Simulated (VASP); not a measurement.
# TaN (P-6m2) in VASP: notebook

Runs on TaN. Level: PBEsol+D3(BJ). Tasks: single point.

Everything below comes from runs of VASP 6.6.1. Logs are shortened: lines on timing, memory, paths and dates and some standing lists are left out, and cuts for length are marked.

## (1) The cell of the first run

It takes space group P-6m2 (No. 187, hexagonal). The conventional cell has a = 2.930 Å, b = 2.930 Å, c = 2.870 Å, α = 90.00°, β = 90.00°, γ = 120.00°. Ta (site symmetry -6m2) has 6 N at 2.22 Å and 8 Ta at 2.87 to 2.93 Å within 3.0 Å. N (site symmetry -6m2) has 6 Ta at 2.22 Å and 8 N at 2.87 to 2.93 Å within 3.0 Å.

## (2) Single point, PBEsol+D3(BJ)

File INCAR:

```
SYSTEM = TaN
PREC     = Accurate       ! precision mode
ENCUT    = 600            ! plane-wave cutoff, eV
EDIFF    = 1E-6           ! SCF threshold, eV
ISMEAR   = 0              ! smearing method
SIGMA    = 0.1            ! smearing width, eV
LREAL    = .False.        ! projectors in reciprocal space
LASPH    = .True.         ! aspherical terms in the spheres
NELM     = 120            ! most SCF steps
ALGO     = Normal         ! electronic algorithm
ISIF     = 2              ! what is computed and relaxed
LWAVE    = .False.        ! write WAVECAR
LCHARG   = .True.         ! write CHGCAR
GGA      = PS             ! functional
IVDW     = 12             ! dispersion correction
LELF     = .True.         ! ELF
LVHAR    = .True.       
NBANDS   = 15             ! bands
GGA_COMPAT= .False.
```

File KPOINTS:

```
Automatic mesh
0
Gamma
  9 9 6
  0 0 0
```

File POSCAR:

```
TaN
1.0
    2.9300000000      0.0000000000      0.0000000000
   -1.4650000000      2.5374544000      0.0000000000
    0.0000000000      0.0000000000      2.8700000000
Ta N
1 1
Direct
    0.0000000000      0.0000000000      0.0000000000
    0.3333333000      0.6666667000      0.5000000000
```

Potentials or basis: VASP PAW PBE potentials, release 64 (Ta_pv, N).

Launch:

```
$ cat potpaw_PBE.64/Ta_pv/POTCAR potpaw_PBE.64/N/POTCAR > POTCAR
$ mpirun -np 1 vasp_std > vasp.out
```

OUTCAR:

```text
SYSTEM = TaN
   PREC = Accurate
   ENCUT = 600
   EDIFF = 1E-6
   ISMEAR = 0
   LREAL = .False.
   LASPH = .True.
   NELM = 120
   ISIF = 2
   GGA = PS
   IVDW = 12
 IVDW          = 12

 ion  position               nearest neighbor table
   1  0.000  0.000  0.000-   2 2.22   2 2.22   2 2.22   2 2.22   2 2.22   2 2.22
   2  0.333  0.667  0.500-   1 2.22   1 2.22   1 2.22   1 2.22   1 2.22   1 2.22

  LATTYP: Found a hexagonal cell.
 ALAT       =     2.9300000000
 C/A-ratio  =     0.9795221843

  Lattice vectors:

 A1 = (   2.9300000000,   0.0000000000,   0.0000000000)
 A2 = (  -1.4650000000,   2.5374544000,   0.0000000000)
 A3 = (   0.0000000000,   0.0000000000,   2.8700000000)

Analysis of symmetry for initial positions (statically):
=====================================================================
 Subroutine PRICEL returns:
 Original cell was already a primitive cell.

 Routine SETGRP: Setting up the symmetry group for a
 hexagonal supercell.

 Subroutine GETGRP returns: Found 12 space group operations
 (whereof 12 operations were pure point group operations)
 out of a pool of 24 trial point group operations.

The static configuration has the point symmetry D_3h.

Analysis of symmetry for dynamics (positions and initial velocities):
=====================================================================
 Subroutine PRICEL returns:
 Original cell was already a primitive cell.

 Routine SETGRP: Setting up the symmetry group for a
 hexagonal supercell.

 Subroutine GETGRP returns: Found 12 space group operations
 (whereof 12 operations were pure point group operations)
 out of a pool of 24 trial point group operations.

The dynamic configuration has the point symmetry D_3h.

 Subroutine INISYM returns: Found 12 space group operations
 (whereof 12 operations are pure point group operations),
 and found     1 'primitive' translations

----------------------------------------------------------------------------------------

                                     Primitive cell

  volume of cell :      21.3377

  direct lattice vectors                    reciprocal lattice vectors
     2.930000000  0.000000000  0.000000000     0.341296928  0.197047876  0.000000000
    -1.465000000  2.537454400  0.000000000     0.000000000  0.394095752  0.000000000
     0.000000000  0.000000000  2.870000000     0.000000000  0.000000000  0.348432056

  length of vectors
     2.930000000  2.929999971  2.870000000     0.394095748  0.394095752  0.348432056

  position of ions in fractional coordinates (direct lattice)
     0.000000000  0.000000000  0.000000000
     0.333333300  0.666666700  0.500000000

  ion indices of the primitive-cell ions
   primitive index   ion index
                 1           1
                 2           2

----------------------------------------------------------------------------------------

 KPOINTS: Automatic mesh

Automatic generation of k-mesh.
 Grid dimensions read from file:
 generate k-points for:    9    9    6

 Generating k-lattice:

  Cartesian coordinates                     Fractional coordinates (reciprocal lattice)
     0.037921881  0.021894208  0.000000000     0.111111111 -0.000000000  0.000000000
     0.000000000  0.043788417  0.000000000     0.000000000  0.111111111  0.000000000
     0.000000000  0.000000000  0.058072009     0.000000000  0.000000000  0.166666667

  Length of vectors
     0.043788416  0.043788417  0.058072009

  Shift w.r.t. Gamma in fractional coordinates (k-lattice)
     0.000000000  0.000000000  0.000000000

 Subroutine IBZKPT returns following result:
 ===========================================

 Found     48 irreducible k-points:

 Following reciprocal coordinates:
            Coordinates               Weight
  0.000000  0.000000  0.000000      1.000000
  0.111111 -0.000000  0.000000      6.000000
  0.222222 -0.000000  0.000000      6.000000
  0.333333 -0.000000  0.000000      6.000000
  0.444444 -0.000000  0.000000      6.000000
  0.111111  0.111111  0.000000      6.000000
[... 16 lines left out ...]
  0.333333  0.222222  0.166667     24.000000
  0.333333  0.333333  0.166667      4.000000
 [... further k-points ...]
   k-points           NKPTS =     48   k-points in BZ     NKDIM =     48   number of bands    NBANDS=     15
   number of dos      NEDOS =    301   number of ions     NIONS =      2
   total plane-waves  NPLWV =  13824
   dimension x,y,z NGX =    24 NGY =   24 NGZ =   24
   dimension x,y,z NGXF=    48 NGYF=   48 NGZF=   48
   ions per type =               1   1
   NGX,Y,Z   is equivalent  to a cutoff of  13.62, 13.62, 13.90 a.u.
   NGXF,Y,Z  is equivalent  to a cutoff of  27.23, 27.23, 27.80 a.u.
 SYSTEM =  TaN
   PREC   = accura    normal or accurate (medium, high low for compatibility)
   ISTART =      0    job   : 0-new  1-cont  2-samecut
   ICHARG =      2    charge: 1-file 2-atom 10-const
   ISPIN  =      1    spin polarized calculation?
   LNONCOLLINEAR =      F non collinear calculations
   LSORBIT =      F    spin-orbit coupling
   LASPH  =      T    aspherical Exc in radial PAW
   ENCUT  =  600.0 eV  44.10 Ry    6.64 a.u.   5.85  5.85  5.73*2*pi/ulx,y,z
   NELM   =    120;   NELMIN=  2; NELMDL= -5     # of ELM steps
   EDIFF  = 0.1E-05   stopping-criterion for ELM
   LREAL  =      F    real-space projection
   EDIFFG = 0.1E-04   stopping-criterion for IOM
   NSW    =      0    number of steps for IOM
   IBRION =     -1    ionic relax: 0-MD 1-quasi-New 2-CG
   NFREE  =      0    steps in history (QN), initial steepest desc. (CG)
   ISIF   =      2    stress and relaxation
   ISYM   =      2    0-nonsym 1-usesym 2-fastsym
   POTIM  = 0.5000    time-step for ionic-motion
   TEBEG  =    0.0;   TEEND  =   0.0 temperature during run
   PSTRESS=    0.0 pullay stress
   NELECT =      16.0000    total number of electrons
   NUPDOWN=      -1.0000    fix difference up-down
   EMIN   =  10.00;   EMAX   =-10.00  energy-range for DOS
   EFERMI =   0.00;   METHOD = LEGACY
   ISMEAR =     0;   SIGMA  =   0.10  broadening in eV -4-tet -1-fermi 0-gaus
   EFERMI_NEDOS =   21; number of points for ismear=-14 and -15
   IALGO  =     38    algorithm
   IMIX   =      4    mixing-type and parameters
     AMIX     =   0.40;   BMIX     =  1.00
     AMIX_MAG =   1.60;   BMIX_MAG =  1.00
  volume/ion in A,a.u.               =      10.67        72.00
  Fermi-wavevector in a.u.,A,eV,Ry     =   1.487301  2.810592 30.096966  2.212065
  Thomas-Fermi vector in A             =   2.600479
   LORBIT       =      0    0 simple, 1 ext, 2 COOP (PROOUT), +10 PAW based schemes
   GGA     = PS    functional components
   LHFCALC =     F    Hartree Fock is set to
   AEXX    =    0.0000 exact exchange contribution
   IVDW    =    12    specifies the selected vdW correction
   LEPSILON=     F    determine dielectric tensor
   LRPA    =     F    only Hartree local field effects (RPA)
 non-spin polarized calculation
 Gauss-broadening in eV      SIGMA  =   0.10
  energy-cutoff  :      600.00
  volume of cell :       21.34
 maximum number of plane-waves:       728
 NGX is ok and might be reduce to    24

 number of electron      16.0000000 magnetization

 Free energy of the ion-electron system (eV)
  ---------------------------------------------------
  ext. energy  EPLUGINS =         0.00000000
  ---------------------------------------------------
  free energy    TOTEN  =       -23.80934488 eV

  energy without entropy =      -23.80864472  energy(sigma->0) =      -23.80899480

 E-fermi :   8.3791     XC(G=0): -13.5595

 val. band max:        8.3373593533   @ k =   0.3333   0.3333   0.0000
 cond. band min:       8.4033685099   @ k =   0.0000   0.0000   0.3333
 fundamental gap:      0.0660091566
 Fermi energy:         8.3791185002

 k-point     1 :       0.0000    0.0000    0.0000
  band No.  band energies     occupation
      1     -26.5502      2.00000
      2     -26.2822      2.00000
      3     -26.2822      2.00000
      4      -9.6181      2.00000
      5       3.5761      2.00000
      6       3.5761      2.00000
      7       3.9282      2.00000
      8       5.2878      2.00000
      9      10.4724      0.00000
     10      11.8531      0.00000
     11      11.8531      0.00000
     12      12.2370      0.00000
     13      12.2370      0.00000
     14      21.2728      0.00000
     15      21.6829      0.00000

 k-point     2 :       0.1111   -0.0000    0.0000
  band No.  band energies     occupation
      1     -26.5329      2.00000
      2     -26.4181      2.00000
      3     -26.3111      2.00000
      4      -9.3591      2.00000
      5       2.8647      2.00000
      6       3.7704      2.00000
      7       4.2727      2.00000
      8       4.9277      2.00000
      9      11.2261      0.00000
     10      11.4694      0.00000
     11      11.8959      0.00000
     12      12.1064      0.00000
     13      12.5644      0.00000
     14      21.2431      0.00000
     15      21.6634      0.00000

 k-point     3 :       0.2222   -0.0000    0.0000
  band No.  band energies     occupation
      1     -26.7487      2.00000
      2     -26.4890      2.00000
      3     -26.3837      2.00000
      4      -8.6915      2.00000
      5       1.5929      2.00000
      6       4.1573      2.00000
      7       4.2385      2.00000
      8       4.9175      2.00000
      9      10.4717      0.00000
     10      11.7923      0.00000
     11      12.1455      0.00000
     12      13.1367      0.00000
     13      13.1482      0.00000
     14      21.2976      0.00000
     15      21.6543      0.00000
[... 343 lines left out ...]
 k-point    23 :       0.3333    0.2222    0.1667
  band No.  band energies     occupation
      1     -27.1565      2.00000
      2     -26.7563      2.00000
      3     -26.6102      2.00000
      4      -7.1352      2.00000
      5       0.7638      2.00000
      6       2.2434      2.00000
      7       2.9148      2.00000
      8       7.1028      2.00000
      9      10.2598      0.00000
     10      11.6532      0.00000
     11      12.5087      0.00000
     12      14.6917      0.00000
     13      19.1759      0.00000
     14      20.4290      0.00000
     15      21.6267      0.00000

 k-point    24 :       0.3333    0.3333    0.1667
  band No.  band energies     occupation
      1     -27.0458      2.00000
      2     -26.9453      2.00000
      3     -26.5996      2.00000
      4      -7.0201      2.00000
      5       1.4221      2.00000
      6       1.6458      2.00000
      7       2.4920      2.00000
      8       7.6667      2.00000
      9      10.3615      0.00000
     10      11.3570      0.00000
     11      11.7675      0.00000
     12      15.1494      0.00000
     13      19.5615      0.00000
     14      21.6282      0.00000
     15      21.8897      0.00000

 [... further k-points ...]

------------------------ aborting loop because EDIFF is reached ----------------------------------------

 Edisp (eV)   -0.92782

 E8    (eV) :    -0.6441

  FORCE on cell =-STRESS in cart. coord.  units (eV):
  Direction    XX          YY          ZZ          XY          YZ          ZX
  --------------------------------------------------------------------------------------
  -------------------------------------------------------------------------------------
  Total      -1.05586    -1.05586    -0.95608     0.00000    -0.00000     0.00000
  in kB     -79.28077   -79.28077   -71.78857     0.00000    -0.00000     0.00000
  external pressure =      -76.78 kB  Pullay stress =        0.00 kB

 VOLUME and BASIS-vectors are now :
 -----------------------------------------------------------------------------
  energy-cutoff  :      600.00
  volume of cell :       21.34
      direct lattice vectors                 reciprocal lattice vectors
     2.930000000  0.000000000  0.000000000     0.341296928  0.197047876  0.000000000
    -1.465000000  2.537454400  0.000000000     0.000000000  0.394095752  0.000000000
     0.000000000  0.000000000  2.870000000     0.000000000  0.000000000  0.348432056

 POSITION                                       TOTAL-FORCE (eV/Angst)
 -----------------------------------------------------------------------------------
      0.00000      0.00000      0.00000        -0.000000     -0.000000      0.000000
     -0.00000      1.69164      1.43500         0.000000      0.000000      0.000000
 -----------------------------------------------------------------------------------
    total drift:                                0.000092     -0.000053     -0.000000

  FREE ENERGIE OF THE ION-ELECTRON SYSTEM (eV)
  ---------------------------------------------------
  free  energy   TOTEN  =       -24.7371621838 eV

  energy  without entropy=      -24.7364620303  energy(sigma->0) =      -24.73681211
```

It took 12 s on 1 thread of Intel Xeon 8481C, shared host; peak memory 0.16 GiB.

Results:

* Free energy: -24.7372 eV
* Pressure: -7.7 GPa
* Band gap on the k mesh: zero (bands 8 and 9 overlap by 0.31 eV)
* Dispersion energy per atom: -0.464 eV

Levels at points of the mesh, in eV from the Fermi level:
```
           k point  band 4  band 5  band 6  band 7  band 8  band 9  band 10  band 11  band 12  band 13
(0.00, 0.00, 0.00)  -18.00   -4.80   -4.80   -4.45   -3.09    2.09     3.47     3.47     3.86     3.86
(0.00, 0.00, 0.50)  -15.24   -9.63   -3.98   -3.98   -0.29   -0.29     2.31     3.14     3.14     8.04
```

Caveat: the k points lie up to 0.36 Å⁻¹ apart; the PAW data sets were made with another functional, which shifts forces and pressure a little; spin-orbit coupling is left out, which moves the levels of the heavy elements.

## (3) Single point, PBEsol+D3(BJ)

This run uses another cell than the first one, of 10.42 Å³/atom.

File INCAR:

```
SYSTEM = TaN
ALGO     = Normal         ! electronic algorithm
EDIFF    = 1E-6           ! SCF threshold, eV
ENCUT    = 600            ! plane-wave cutoff, eV
GGA      = PS             ! functional
GGA_COMPAT= .False.      
ISIF     = 2              ! what is computed and relaxed
ISMEAR   = 0              ! smearing method
IVDW     = 12             ! dispersion correction
LASPH    = .True.         ! aspherical terms in the spheres
LCHARG   = .True.         ! write CHGCAR
LELF     = .True.         ! ELF
LREAL    = .False.        ! projectors in reciprocal space
LVHAR    = .True.       
LWAVE    = .False.        ! write WAVECAR
NBANDS   = 15             ! bands
NELM     = 120            ! most SCF steps
PREC     = Accurate       ! precision mode
SIGMA    = 0.1            ! smearing width, eV
```

File KPOINTS:

```
k-points
0
Gamma
  18 18 14
  0 0 0
```

File POSCAR:

```
TaN
1.0
    2.9038654991      0.0000000000      0.0000000000
   -1.4519327495      2.5148212914      0.0000000000
    0.0000000000      0.0000000000      2.8537804711
Ta N
1 1
Direct
    0.0000000000      0.0000000000      0.0000000000
    0.3333333333      0.6666666667      0.5000000000
```

Potentials or basis: VASP PAW PBE potentials, release 64 (Ta_pv, N).

Launch:

```
$ cat potpaw_PBE.64/Ta_pv/POTCAR potpaw_PBE.64/N/POTCAR > POTCAR
$ mpirun -np 1 vasp_std > vasp.out
```

OUTCAR:

```text
SYSTEM = TaN
   EDIFF = 1E-6
   ENCUT = 600
   GGA = PS
   ISIF = 2
   ISMEAR = 0
   IVDW = 12
   LASPH = .True.
   LREAL = .False.
   NELM = 120
   PREC = Accurate
 IVDW          = 12

 ion  position               nearest neighbor table
   1  0.000  0.000  0.000-   2 2.20   2 2.20   2 2.20   2 2.20   2 2.20   2 2.20
   2  0.333  0.667  0.500-   1 2.20   1 2.20   1 2.20   1 2.20   1 2.20   1 2.20

  LATTYP: Found a hexagonal cell.
 ALAT       =     2.9038654991
 C/A-ratio  =     0.9827522907

  Lattice vectors:
[... 622 lines left out ...]

 Edisp (eV)   -0.95022

 E8    (eV) :    -0.6597

  FORCE on cell =-STRESS in cart. coord.  units (eV):
  Direction    XX          YY          ZZ          XY          YZ          ZX
  --------------------------------------------------------------------------------------
  -------------------------------------------------------------------------------------
  Total       0.10502     0.10502     0.13912     0.00000     0.00000    -0.00000
  in kB       8.07413     8.07413    10.69529     0.00000     0.00000    -0.00000
  external pressure =        8.95 kB  Pullay stress =        0.00 kB

 VOLUME and BASIS-vectors are now :
 -----------------------------------------------------------------------------
  energy-cutoff  :      600.00
  volume of cell :       20.84
      direct lattice vectors                 reciprocal lattice vectors
     2.903865499  0.000000000  0.000000000     0.344368567  0.198821285  0.000000000
    -1.451932750  2.514821291  0.000000000     0.000000000  0.397642569  0.000000000
     0.000000000  0.000000000  2.853780471     0.000000000  0.000000000  0.350412378

 POSITION                                       TOTAL-FORCE (eV/Angst)
 -----------------------------------------------------------------------------------
      0.00000      0.00000      0.00000        -0.000000      0.000000      0.000000
     -0.00000      1.67655      1.42689         0.000000      0.000000      0.000000
 -----------------------------------------------------------------------------------
    total drift:                                0.000000     -0.000000     -0.000000

  FREE ENERGIE OF THE ION-ELECTRON SYSTEM (eV)
  ---------------------------------------------------
  free  energy   TOTEN  =       -24.7459262394 eV

  energy  without entropy=      -24.7456795243  energy(sigma->0) =      -24.74580288
```

OSZICAR:

```text
N       E                     dE             d eps       ncg     rms          rms(c)
DAV:   1     0.104128118299E+03    0.10413E+03   -0.93516E+03  8880   0.124E+03
DAV:   2    -0.227587083490E+02   -0.12689E+03   -0.11998E+03 10602   0.333E+02
DAV:   3    -0.260938273299E+02   -0.33351E+01   -0.33138E+01 10322   0.532E+01
DAV:   4    -0.261078816242E+02   -0.14054E-01   -0.14052E-01 11330   0.370E+00
DAV:   5    -0.261079447963E+02   -0.63172E-04   -0.63171E-04 10448   0.237E-01    0.254E+01
DAV:   6    -0.238812920100E+02    0.22267E+01   -0.34436E+00 11731   0.230E+01    0.109E+01
DAV:   7    -0.238303438928E+02    0.50948E-01   -0.58621E-01  9433   0.596E+00    0.734E+00
DAV:   8    -0.238038340718E+02    0.26510E-01   -0.13719E-01 11134   0.315E+00    0.162E+00
DAV:   9    -0.237957927821E+02    0.80413E-02   -0.16279E-02 10364   0.109E+00    0.180E-01
DAV:  10    -0.237957879955E+02    0.47867E-05   -0.11575E-03 11071   0.395E-01    0.102E-01
DAV:  11    -0.237957058053E+02    0.82190E-04   -0.10931E-04 10679   0.118E-01    0.103E-02
DAV:  12    -0.237957063479E+02   -0.54261E-06   -0.13720E-05  9454   0.330E-02    0.578E-03
DAV:  13    -0.237957062885E+02    0.59417E-07   -0.34400E-08  4846   0.210E-03
   1 F= -.24745926E+02 E0= -.24745803E+02  d E =-.246715E-03
```

stdout:

```text
POSCAR found type information on POSCAR TaN
 POSCAR found :  2 types and       2 ions
 scaLAPACK will be used
 -----------------------------------------------------------------------------
|                                                                             |
|                                                                             |
|     You enforced a specific xc type in the INCAR file but a different       |
|     I HOPE YOU KNOW WHAT YOU ARE DOING!                                     |
|                                                                             |
 -----------------------------------------------------------------------------

 LDA part: xc-table for (Slater+PW92), standard interpolation
 POSCAR, INCAR and KPOINTS ok, starting setup
 FFT: planning ... GRIDC
 FFT: planning ... GRID_SOFT
 FFT: planning ... GRID
 WAVECAR not read
 entering main loop
```

Wall time 57 s (1 thread of Intel Xeon 8481C, shared host); peak memory 0.25 GiB.

Results:

```yaml
Free_energy: -24.7459 eV
Pressure: 0.9 GPa
Band_gap_on_the_k_mesh: zero (bands 8 and 9 overlap by 0.35 eV)
Dispersion_energy_per_atom: -0.475 eV
```

Caveat: the PAW data sets were made with another functional, which shifts forces and pressure a little; spin-orbit coupling is left out, which moves the levels of the heavy elements.

The gap in the log of VASP goes by the Fermi energy; the results here count the filled bands.